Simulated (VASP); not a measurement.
# SiO2 (I4/mmm) in VASP: further runs, part 2 of 2

VASP 6.6.1. Earlier steps stand in the parts before.

## 3. Single point, PBE

This run uses another cell than the first one, of 17.84 Å³/atom.

Contents of INCAR:

```
SYSTEM = SiO2
ALGO = Normal
EDIFF = 1E-7
ENCUT = 520
GGA = PE
ISIF = 2
ISMEAR = 0
LASPH = .True.
LCHARG = .False.
LREAL = .False.
LWAVE = .False.
NBANDS = 44
NELM = 80
PREC = Accurate
SIGMA = 0.02
```

Contents of KPOINTS:

```
k-points
0
Gamma
  6 6 6
  0 0 0
```

Contents of POSCAR:

```
SiO2
1.0
   -4.5052549926      4.5052549926      2.6365112082
    4.5052549926     -4.5052549926      2.6365112082
    4.5052549926      4.5052549926     -2.6365112082
Si O
4 8
Direct
    0.1769304070      0.1769304070      0.3538608140
    0.8230695930      0.1769304070      0.0000000000
    0.1769304070      0.8230695930      0.0000000000
    0.8230695930      0.8230695930      0.6461391860
    0.5000000000      0.5000000000      0.5000000000
    0.0000000000      0.5000000000      0.0000000000
    0.5000000000      0.0000000000      0.0000000000
    0.0000000000      0.0000000000      0.5000000000
    0.0000000000      0.2094528991      0.2094528991
    0.7905471009      0.0000000000      0.7905471009
    0.2094528991      0.0000000000      0.2094528991
    0.0000000000      0.7905471009      0.7905471009
```

Potentials or basis: VASP PAW PBE potentials, release 64 (Si, O).

On the command line:

```bash
$ cat potpaw_PBE.64/Si/POTCAR potpaw_PBE.64/O/POTCAR > POTCAR
$ mpirun -np 1 vasp_std > vasp.out
```

Wall time 5.4 min (1 thread of Intel Xeon Platinum 8488C (Sapphire Rapids), shared host); peak memory 0.49 GiB.

The run converged. Its results:

* Free energy: -94.8622 eV
* Pressure: 0.0 GPa
* Largest force: 0.023 eV/Å
* Band gap on the k mesh: 5.36 eV

Forces on the atoms (eV/Å):
```
Si   0.016  0.016  0.000
Si   0.016 -0.016  0.000
Si  -0.016  0.016  0.000
Si  -0.016 -0.016  0.000
O    0.000  0.000  0.000
O    0.000  0.000  0.000
O    0.000  0.000  0.000
O    0.000  0.000  0.000
O   -0.012  0.000  0.000
O    0.000  0.012  0.000
O    0.000 -0.012  0.000
O    0.012  0.000  0.000
```

Levels at points of the mesh, in eV from the valence-band top:
```
           k point  band 28  band 29  band 30  band 31  band 32  band 33  band 34  band 35  band 36  band 37
(0.00, 0.00, 0.00)    -1.34    -0.82    -0.65    -0.01     0.00     5.36     8.25     8.40     8.61     9.10
(0.50, 0.00, 0.00)    -1.10    -1.07    -0.74    -0.57    -0.25     7.50     7.69     8.59     8.69     9.16
(0.50, 0.50, 0.00)    -0.72    -0.44    -0.38    -0.37    -0.24     6.49     6.89     8.48     8.75     9.25
(0.50, 0.50, 0.50)    -0.98    -0.98    -0.19     0.00     0.00     7.44     7.44     7.56     8.02     8.59
```

A k mesh can miss the band edges.

## 4. Single point, PBE

This run uses another cell than the first one, of 17.84 Å³/atom.

Contents of INCAR:

```
PREC = Accurate
ENCUT = 520
EDIFF = 1E-6
ISMEAR = 0
SIGMA = 0.02
LREAL = F
LASPH = T
NELM = 60
ALGO = Normal
ISIF = 2
LWAVE = F
LCHARG = F
GGA = PE
NBANDS = 44
```

Contents of KPOINTS:

```
regular mesh
0
Gamma
  6 6 6
```

POSCAR is that of step 3.

Potentials or basis: VASP PAW PBE potentials, release 64 (Si, O).

On the command line:

```bash
$ cat potpaw_PBE.64/Si/POTCAR potpaw_PBE.64/O/POTCAR > POTCAR
$ mpirun -np 1 vasp_std > vasp.out
```

OUTCAR:

```text
PREC = Accurate
   ENCUT = 520
   EDIFF = 1E-6
   ISMEAR = 0
   LREAL = F
   LASPH = T
   NELM = 60
   ISIF = 2
   GGA = PE

 ion  position               nearest neighbor table
   1  0.177  0.177  0.354-   5 1.61   8 1.61   9 1.62  11 1.62
   2  0.823  0.177  0.000-   6 1.61   7 1.61   9 1.62  10 1.62
   3  0.177  0.823  0.000-   6 1.61   7 1.61  11 1.62  12 1.62
   4  0.823  0.823  0.646-   5 1.61   8 1.61  10 1.62  12 1.62
   5  0.500  0.500  0.500-   1 1.61   4 1.61
[... 1358 lines left out ...]
  external PRESSURE =      -0.0329943 kB  Pullay stress =       0.0000000 kB

 VOLUME and BASIS-vectors are now :
 -----------------------------------------------------------------------------
  energy-cutoff  :      520.00
  volume of cell :      214.06
      direct lattice vectors                 reciprocal lattice vectors
    -4.505254993  4.505254993  2.636511208     0.000000000  0.110981510  0.189644557
     4.505254993 -4.505254993  2.636511208     0.110981510  0.000000000  0.189644557
     4.505254993  4.505254993 -2.636511208     0.110981510  0.110981510  0.000000000

 POSITION                                       TOTAL-FORCE (eV/Angst)
 -----------------------------------------------------------------------------------
      1.59423      1.59423      0.00000         0.015884      0.015884      0.000000
     -2.91102      2.91102      2.63651         0.015884     -0.015884     -0.000000
      2.91102     -2.91102      2.63651        -0.015884      0.015884      0.000000
      2.91102      2.91102      2.63651        -0.015884     -0.015884     -0.000000
      2.25263      2.25263      1.31826         0.000000      0.000000      0.000000
      2.25263     -2.25263      1.31826         0.000000      0.000000      0.000000
     -2.25263      2.25263      1.31826         0.000000      0.000000      0.000000
      2.25263      2.25263     -1.31826         0.000000      0.000000      0.000000
      1.88728      0.00000      0.00000        -0.011591      0.000000     -0.000000
      0.00000      7.12323      0.00000         0.000000      0.011591      0.000000
      0.00000      1.88728      0.00000         0.000000     -0.011591     -0.000000
      7.12323      0.00000      0.00000         0.011591      0.000000      0.000000
 -----------------------------------------------------------------------------------
    total drift:                               -0.000000      0.000000     -0.000000

  FREE ENERGIE OF THE ION-ELECTRON SYSTEM (eV)
  ---------------------------------------------------
  free  energy   TOTEN  =       -94.8622052683 eV

  energy  without entropy=      -94.8622052683  energy(sigma->0) =      -94.86220527
```

stdout:

```text
POSCAR found type information on POSCAR SiO
 POSCAR found :  2 types and      12 ions
 scaLAPACK will be used
 LDA part: xc-table for (Slater+PW92), standard interpolation
 POSCAR, INCAR and KPOINTS ok, starting setup
 FFT: planning ... GRIDC
 FFT: planning ... GRID_SOFT
 FFT: planning ... GRID
 WAVECAR not read
 entering main loop
```

It took 5.4 min on 1 thread of Intel Xeon Platinum 8488C (Sapphire Rapids), shared host; peak memory 0.48 GiB.

What came out:

```
Free energy            : -94.8622 eV
Pressure               : 0.0 GPa
Largest force          : 0.022 eV/Å
Band gap on the k mesh : 5.36 eV
```

Forces on the atoms (eV/Å):
```
Si   0.016  0.016  0.000
Si   0.016 -0.016  0.000
Si  -0.016  0.016  0.000
Si  -0.016 -0.016  0.000
O    0.000  0.000  0.000
O    0.000  0.000  0.000
O    0.000  0.000  0.000
O    0.000  0.000  0.000
O   -0.012  0.000  0.000
O    0.000  0.012  0.000
O    0.000 -0.012  0.000
O    0.012  0.000  0.000
```
